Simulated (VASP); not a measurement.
Ti8HO16 (a cell with a defect), 25 atoms in the cell. The cell holds a defect, 25 atoms: a = 6.562 Å, b = 6.562 Å, c = 7.595 Å, α = 115.60°, β = 115.60°, γ = 90.00°.  This cell differs from its parent crystal: with an interstitial atom, then relaxed in part.

- Program: VASP 6.6.1
- Task: single point
- Functional: PBE
- Potentials or basis: VASP PAW PBE potentials, release 64 (Ti_sv, O, H)
- Cutoff: 520 eV
- k mesh: 2 × 2 × 2
- Occupations: gaussian, width 0.01 eV
- Spin: collinear spin
- Starting moments: [0.0, 0.0, 0.0, 0.0, 0.0, 0.0, 0.167, 0.0, 0.0, 0.0, 0.167, 0.0, 0.0, 0.0, 0.0, 0.0, 0.167, 0.167, 0.0, 0.0, 0.167, 0.0, 0.0, 0.0, 0.167] μB
- Hubbard terms: Ti d U = 4.0 eV
- Dipole correction: no
- Further INCAR settings: LREAL = Auto; ALGO = Normal; EDIFF = 1e-07; NBANDS = 118

Potentials or basis: VASP PAW PBE potentials, release 64 (Ti_sv, O, H).

The run is started by

```console
$ cat potpaw_PBE.64/Ti_sv/POTCAR potpaw_PBE.64/O/POTCAR potpaw_PBE.64/H/POTCAR > POTCAR
$ mpirun -np 4 vasp_std > vasp.out
```

Hardware: 4 MPI ranks on Intel(R) Xeon(R) Platinum 8488C (Sapphire Rapids), on a shared host.

Q: How long does it take, and how much memory?

A: Run time: 5.4 min on 4 MPI ranks on Intel(R) Xeon(R) Platinum 8488C (Sapphire Rapids), on a shared host, peak memory 0.41 GiB a rank. Counts: scf iterations 27, k points 8.
